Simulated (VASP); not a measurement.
# CsPbCl3 (Pmmm) in VASP: single point with LDA

Aim: the single point of CsPbCl3 with LDA.

Everything below comes from runs of VASP 6.6.1. Logs are shortened: lines on timing, memory, paths and dates and some standing lists are left out, and cuts for length are marked.

## 1. The cell of the first run

Symmetry: Pmmm, No. 47, orthorhombic system. Conventional cell: a = 5.437 Å, b = 5.605 Å, c = 5.773 Å, α = 90.00°, β = 90.00°, γ = 90.00°. Cs (site symmetry mmm) has 12 Cl at 3.90 to 4.02 Å and 8 Pb at 4.86 Å within 5.1 Å. Pb (site symmetry mmm) has 6 Cl at 2.72 to 2.89 Å within 3.6 Å. Cl (site symmetry mmm) has 2 Pb at 2.72 Å within 3.6 Å. Cl (site symmetry mmm) has 2 Pb at 2.89 Å and 4 Cs at 3.90 Å and 8 Cl at 3.97 to 4.02 Å within 4.1 Å. Within 3.7 Å of Cl (site symmetry mmm) lie 2 Pb at 2.80 Å.

## 2. Single point, LDA (strain -0.0300 x Voigt [1, -1, 0, 0, 0, 0])

File INCAR:

```
ALGO = Normal
EDIFF = 1E-6
ENCUT = 520
GGA = CA
ISIF = 2
ISMEAR = 0
LASPH = True
LCHARG = False
LREAL = False
LWAVE = False
NBANDS = 30
NELM = 80
PREC = Accurate
SIGMA = 0.05
```

File KPOINTS:

```
k-points
0
Gamma
  6 6 6
```

File POSCAR:

```
CsPbCl3
1.0
    5.4368500000      0.0000000000      0.0000000000
    0.0000000000      5.7731500000      0.0000000000
    0.0000000000      0.0000000000      5.6050000000
Cs Pb Cl
1 1 3
Direct
    0.0000000000      0.0000000000      0.0000000000
    0.5000000000      0.5000000000      0.5000000000
    0.0000000000      0.5000000000      0.5000000000
    0.5000000000      0.0000000000      0.5000000000
    0.5000000000      0.5000000000      0.0000000000
```

Potentials or basis: VASP PAW LDA potentials, release 64 (Cs_sv, Pb_d, Cl).

The run is started by

```console
> cat potpaw_LDA.64/Cs_sv/POTCAR potpaw_LDA.64/Pb_d/POTCAR potpaw_LDA.64/Cl/POTCAR > POTCAR
> mpirun -np 1 vasp_std > vasp.out
```

OUTCAR:

```text
EDIFF = 1E-6
   ENCUT = 520
   GGA = CA
   ISIF = 2
   ISMEAR = 0
   LASPH = True
   LREAL = False
   NELM = 80
   PREC = Accurate

 ion  position               nearest neighbor table
   1  0.000  0.000  0.000-
   2  0.500  0.500  0.500-   3 2.72   3 2.72   5 2.80   5 2.80   4 2.89   4 2.89
   3  0.000  0.500  0.500-   2 2.72   2 2.72
   4  0.500  0.000  0.500-   2 2.89   2 2.89
   5  0.500  0.500  0.000-   2 2.80   2 2.80

  LATTYP: Found a simple orthorhombic cell.
 ALAT       =     5.4368500000
 B/A-ratio  =     1.0309278351
 C/A-ratio  =     1.0618556701

  Lattice vectors:

 A1 = (  -5.4368500000,   0.0000000000,   0.0000000000)
 A2 = (   0.0000000000,   0.0000000000,   5.6050000000)
 A3 = (   0.0000000000,   5.7731500000,   0.0000000000)

Analysis of symmetry for initial positions (statically):
=====================================================================
 Subroutine PRICEL returns:
 Original cell was already a primitive cell.

 Routine SETGRP: Setting up the symmetry group for a
 simple orthorhombic supercell.

 Subroutine GETGRP returns: Found  8 space group operations
 (whereof  8 operations were pure point group operations)
 out of a pool of  8 trial point group operations.

The static configuration has the point symmetry D_2h.

Analysis of symmetry for dynamics (positions and initial velocities):
=====================================================================
 Subroutine PRICEL returns:
 Original cell was already a primitive cell.

 Routine SETGRP: Setting up the symmetry group for a
 simple orthorhombic supercell.

 Subroutine GETGRP returns: Found  8 space group operations
 (whereof  8 operations were pure point group operations)
 out of a pool of  8 trial point group operations.

The dynamic configuration has the point symmetry D_2h.

 Subroutine INISYM returns: Found  8 space group operations
 (whereof  8 operations are pure point group operations),
 and found     1 'primitive' translations

----------------------------------------------------------------------------------------

                                     Primitive cell

  volume of cell :     175.9283

  direct lattice vectors                    reciprocal lattice vectors
     5.436850000  0.000000000  0.000000000     0.183930033  0.000000000  0.000000000
     0.000000000  5.773150000  0.000000000     0.000000000  0.173215662  0.000000000
     0.000000000  0.000000000  5.605000000     0.000000000  0.000000000  0.178412132

  length of vectors
     5.436850000  5.773150000  5.605000000     0.183930033  0.173215662  0.178412132

  position of ions in fractional coordinates (direct lattice)
     0.000000000  0.000000000  0.000000000
     0.500000000  0.500000000  0.500000000
     0.000000000  0.500000000  0.500000000
     0.500000000  0.000000000  0.500000000
     0.500000000  0.500000000  0.000000000

  ion indices of the primitive-cell ions
   primitive index   ion index
                 1           1
                 2           2
                 3           3
                 4           4
                 5           5

----------------------------------------------------------------------------------------

 KPOINTS: k-points

Automatic generation of k-mesh.
 Grid dimensions read from file:
 generate k-points for:    6    6    6

 Generating k-lattice:

  Cartesian coordinates                     Fractional coordinates (reciprocal lattice)
     0.030655006  0.000000000  0.000000000     0.166666667  0.000000000  0.000000000
     0.000000000  0.028869277  0.000000000     0.000000000  0.166666667  0.000000000
     0.000000000  0.000000000  0.029735355     0.000000000  0.000000000  0.166666667

  Length of vectors
     0.030655006  0.028869277  0.029735355

  Shift w.r.t. Gamma in fractional coordinates (k-lattice)
     0.000000000  0.000000000  0.000000000

 Subroutine IBZKPT returns following result:
 ===========================================

 Found     64 irreducible k-points:

 Following reciprocal coordinates:
            Coordinates               Weight
  0.000000  0.000000  0.000000      1.000000
  0.166667  0.000000  0.000000      2.000000
  0.333333  0.000000  0.000000      2.000000
  0.500000  0.000000  0.000000      1.000000
  0.000000  0.166667  0.000000      2.000000
  0.166667  0.166667  0.000000      4.000000
[... 16 lines left out ...]
  0.333333  0.166667  0.166667      8.000000
  0.500000  0.166667  0.166667      4.000000
 [... further k-points ...]
   k-points           NKPTS =     64   k-points in BZ     NKDIM =     64   number of bands    NBANDS=     30
   number of dos      NEDOS =    301   number of ions     NIONS =      5
   total plane-waves  NPLWV =  80640
   dimension x,y,z NGX =    40 NGY =   48 NGZ =   42
   dimension x,y,z NGXF=    80 NGYF=   96 NGZF=   84
   ions per type =               1   1   3
   NGX,Y,Z   is equivalent  to a cutoff of  12.23, 13.82, 12.46 a.u.
   NGXF,Y,Z  is equivalent  to a cutoff of  24.46, 27.64, 24.91 a.u.
 SYSTEM =  unknown system
   PREC   = accura    normal or accurate (medium, high low for compatibility)
   ISTART =      0    job   : 0-new  1-cont  2-samecut
   ICHARG =      2    charge: 1-file 2-atom 10-const
   ISPIN  =      1    spin polarized calculation?
   LNONCOLLINEAR =      F non collinear calculations
   LSORBIT =      F    spin-orbit coupling
   LASPH  =      T    aspherical Exc in radial PAW
   ENCUT  =  520.0 eV  38.22 Ry    6.18 a.u.  10.11 10.73 10.42*2*pi/ulx,y,z
   NELM   =     80;   NELMIN=  2; NELMDL= -5     # of ELM steps
   EDIFF  = 0.1E-05   stopping-criterion for ELM
   LREAL  =      F    real-space projection
   EDIFFG = 0.1E-04   stopping-criterion for IOM
   NSW    =      0    number of steps for IOM
   IBRION =     -1    ionic relax: 0-MD 1-quasi-New 2-CG
   NFREE  =      0    steps in history (QN), initial steepest desc. (CG)
   ISIF   =      2    stress and relaxation
   ISYM   =      2    0-nonsym 1-usesym 2-fastsym
   POTIM  = 0.5000    time-step for ionic-motion
   TEBEG  =    0.0;   TEEND  =   0.0 temperature during run
   PSTRESS=    0.0 pullay stress
   NELECT =      44.0000    total number of electrons
   NUPDOWN=      -1.0000    fix difference up-down
   EMIN   =  10.00;   EMAX   =-10.00  energy-range for DOS
   EFERMI =   0.00;   METHOD = LEGACY
   ISMEAR =     0;   SIGMA  =   0.05  broadening in eV -4-tet -1-fermi 0-gaus
   EFERMI_NEDOS =   21; number of points for ismear=-14 and -15
   IALGO  =     38    algorithm
   IMIX   =      4    mixing-type and parameters
     AMIX     =   0.40;   BMIX     =  1.00
     AMIX_MAG =   1.60;   BMIX_MAG =  1.00
  volume/ion in A,a.u.               =      35.19       237.44
  Fermi-wavevector in a.u.,A,eV,Ry     =   1.031447  1.949153 14.475019  1.063884
  Thomas-Fermi vector in A             =   2.165596
   LORBIT       =      0    0 simple, 1 ext, 2 COOP (PROOUT), +10 PAW based schemes
   GGA     = CA    functional components
   LHFCALC =     F    Hartree Fock is set to
   AEXX    =    0.0000 exact exchange contribution
   IVDW    =     0    specifies the selected vdW correction
   LEPSILON=     F    determine dielectric tensor
   LRPA    =     F    only Hartree local field effects (RPA)
 non-spin polarized calculation
 Gauss-broadening in eV      SIGMA  =   0.05
  energy-cutoff  :      520.00
  volume of cell :      175.93
 maximum number of plane-waves:      4762
   NGX = 21   NGY = 21   NGZ = 21

 number of electron      44.0000007 magnetization

 Free energy of the ion-electron system (eV)
  ---------------------------------------------------
  ext. energy  EPLUGINS =         0.00000000
  ---------------------------------------------------
  free energy    TOTEN  =       -19.35209960 eV

  energy without entropy =      -19.35209960  energy(sigma->0) =      -19.35209960

 E-fermi :   1.9216     XC(G=0):  -8.2841

 val. band max:        1.6265670148   @ k =   0.5000   0.5000   0.5000
 cond. band min:       3.0805751365   @ k =   0.5000   0.5000   0.5000
 fundamental gap:      1.4540081218
 Fermi energy:         1.9216076248

 k-point     1 :       0.0000    0.0000    0.0000
  band No.  band energies     occupation
      1     -19.6927      2.00000
      2     -15.2780      2.00000
      3     -15.1664      2.00000
      4     -14.9600      2.00000
      5     -14.9544      2.00000
      6     -14.9463      2.00000
[... 22 lines left out ...]
     29       7.1351      0.00000
     30       7.6056      0.00000

 k-point     2 :       0.1667    0.0000    0.0000
  band No.  band energies     occupation
      1     -19.6918      2.00000
      2     -15.2394      2.00000
      3     -15.1641      2.00000
      4     -14.9600      2.00000
      5     -14.9550      2.00000
      6     -14.9469      2.00000
[... 22 lines left out ...]
     29       7.2859      0.00000
     30       7.3150      0.00000

 k-point     3 :       0.3333    0.0000    0.0000
  band No.  band energies     occupation
      1     -19.6902      2.00000
      2     -15.1822      2.00000
      3     -15.1345      2.00000
      4     -14.9600      2.00000
      5     -14.9563      2.00000
      6     -14.9481      2.00000
[... 22 lines left out ...]
     29       6.8293      0.00000
     30       7.7787      0.00000

 k-point     4 :       0.5000    0.0000    0.0000
  band No.  band energies     occupation
      1     -19.6893      2.00000
      2     -15.1758      2.00000
      3     -15.0947      2.00000
      4     -14.9600      2.00000
      5     -14.9569      2.00000
      6     -14.9487      2.00000
[... 616 lines left out ...]
     29       7.1981      0.00000
     30       7.2668      0.00000

 k-point    23 :       0.3333    0.1667    0.1667
  band No.  band energies     occupation
      1     -19.6893      2.00000
      2     -15.1536      2.00000
      3     -15.1190      2.00000
      4     -14.9606      2.00000
      5     -14.9565      2.00000
      6     -14.9485      2.00000
[... 22 lines left out ...]
     29       7.2124      0.00000
     30       7.7419      0.00000

 k-point    24 :       0.5000    0.1667    0.1667
  band No.  band energies     occupation
      1     -19.6885      2.00000
      2     -15.1423      2.00000
      3     -15.0821      2.00000
      4     -14.9606      2.00000
      5     -14.9571      2.00000
      6     -14.9491      2.00000
[... 22 lines left out ...]
     29       7.3411      0.00000
     30       8.0002      0.00000

 [... further k-points ...]

------------------------ aborting loop because EDIFF is reached ----------------------------------------

  FORCE on cell =-STRESS in cart. coord.  units (eV):
  Direction    XX          YY          ZZ          XY          YZ          ZX
  --------------------------------------------------------------------------------------
  -------------------------------------------------------------------------------------
  Total        0.6892344     -2.7292711     -1.3060060      0.0000000      0.0000000      0.0000000
  in kB        6.2768492    -24.8554399    -11.8937816      0.0000000      0.0000000      0.0000000
  external PRESSURE =     -10.1574574 kB  Pullay stress =       0.0000000 kB

 VOLUME and BASIS-vectors are now :
 -----------------------------------------------------------------------------
  energy-cutoff  :      520.00
  volume of cell :      175.93
      direct lattice vectors                 reciprocal lattice vectors
     5.436850000  0.000000000  0.000000000     0.183930033  0.000000000  0.000000000
     0.000000000  5.773150000  0.000000000     0.000000000  0.173215662  0.000000000
     0.000000000  0.000000000  5.605000000     0.000000000  0.000000000  0.178412132

 POSITION                                       TOTAL-FORCE (eV/Angst)
 -----------------------------------------------------------------------------------
      0.00000      0.00000      0.00000         0.000000      0.000000      0.000000
      2.71842      2.88658      2.80250         0.000000      0.000000      0.000000
      0.00000      2.88658      2.80250         0.000000      0.000000      0.000000
      2.71842      0.00000      2.80250         0.000000      0.000000      0.000000
      2.71842      2.88658      0.00000         0.000000      0.000000      0.000000
 -----------------------------------------------------------------------------------
    total drift:                                0.000000      0.000000     -0.000000

  FREE ENERGIE OF THE ION-ELECTRON SYSTEM (eV)
  ---------------------------------------------------
  free  energy   TOTEN  =       -19.3520996006 eV

  energy  without entropy=      -19.3520996006  energy(sigma->0) =      -19.35209960
```

It took 2 min on 1 thread of AMD EPYC 9R45 (Zen 5), shared host; peak memory 0.4 GiB.

What came out:

| Item | Value |
| --- | --- |
| Free energy | -19.3521 eV |
| Pressure | -1.0 GPa |
| Band gap on the k mesh | 1.45 eV |

Stress tensor (GPa, compression positive):
```
 0.63  0.00  0.00
 0.00 -2.49  0.00
 0.00  0.00 -1.19
```

Levels at points of the mesh, in eV from the valence-band top:
```csv
k point,band 18,band 19,band 20,band 21,band 22,band 23,band 24,band 25,band 26,band 27
"(0.00, 0.00, 0.00)",-2.70,-2.63,-2.56,-2.54,-2.54,2.91,3.89,4.03,4.81,4.95
"(0.50, 0.00, 0.00)",-2.88,-2.78,-2.68,-2.65,-1.50,2.97,4.42,4.68,5.06,5.09
"(0.00, 0.50, 0.00)",-2.71,-2.69,-2.67,-2.67,-1.91,2.69,4.25,4.75,5.14,5.16
"(0.50, 0.50, 0.00)",-2.90,-2.81,-2.78,-2.25,-0.81,2.06,2.54,4.70,5.09,5.45
"(0.00, 0.00, 0.50)",-2.79,-2.76,-2.71,-2.64,-1.73,2.82,4.32,4.75,4.91,5.22
"(0.50, 0.00, 0.50)",-2.80,-2.79,-2.78,-2.22,-0.65,2.19,2.45,4.24,5.14,5.52
"(0.00, 0.50, 0.50)",-2.84,-2.78,-2.78,-2.26,-1.03,2.17,2.39,5.08,5.19,5.33
"(0.50, 0.50, 0.50)",-2.77,-2.24,-2.23,-2.21,0.00,1.45,1.66,1.91,4.71,5.26
```

Caveat: the cell differs from its parent crystal (strain -0.0300 x Voigt [1, -1, 0, 0, 0, 0]); spin-orbit coupling is left out, which moves the levels of the heavy elements. A k mesh can miss the band edges.
